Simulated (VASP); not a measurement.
A run of VASP 6.6.1 is set up as follows.

File INCAR:

```
SYSTEM = Nb3Sn
  ALGO = All
  EDIFF = 1E-6
  ENCUT = 590
  GGA = PS
  GGA_COMPAT = .False.
  ISEARCH = 1
  ISIF = 2
  ISMEAR = 0
  KPAR = 4
  LASPH = .True.
  LCHARG = .True.
  LREAL = .False.
  LVHAR = .True.
  LWAVE = .False.
  NBANDS = 63
  NELM = 300
  PREC = Accurate
  SIGMA = 0.1
```

The input KPOINTS:

```
k-points
0
Gamma
  8 8 8
  0 0 0
```

File POSCAR:

```
Nb3Sn
1.0
    5.4283187943      0.0000000000      0.0000000000
    0.0000000000      5.4283187943      0.0000000000
    0.0000000000      0.0000000000      5.4283187943
Nb Sn
6 2
Direct
    0.2500000000      0.0000000000      0.5000000000
    0.5000000000      0.7500000000      0.0000000000
    0.7500000000      0.0000000000      0.5000000000
    0.5000000000      0.2500000000      0.0000000000
    0.0000000000      0.5000000000      0.7500000000
    0.0000000000      0.5000000000      0.2500000000
    0.0000000000      0.0000000000      0.0000000000
    0.5000000000      0.5000000000      0.5000000000
```

Potentials or basis: VASP PAW PBE potentials, release 64 (Nb_sv, Sn_d).

Launch:

```console
$ cat potpaw_PBE.64/Nb_sv/POTCAR potpaw_PBE.64/Sn_d/POTCAR > POTCAR
$ mpirun -np 4 vasp_std > vasp.out
```

(1) What does it give for the pressure?

(2) What does it give for the band gap on the k mesh?

## Answers

(1) -13.9 GPa.

(2) zero (bands 53 and 54 overlap by 0.64 eV).

Caveat: the cell stands under tension; the PAW data sets were made with another functional, which shifts forces and pressure a little; spin-orbit coupling is left out, which moves the levels of the heavy elements.

Cost: the PBEsol single point behind this (8 atoms in its input) took 9 min on 4 MPI ranks of AMD EPYC 7R43 (Zen 3). The host was shared with other jobs.
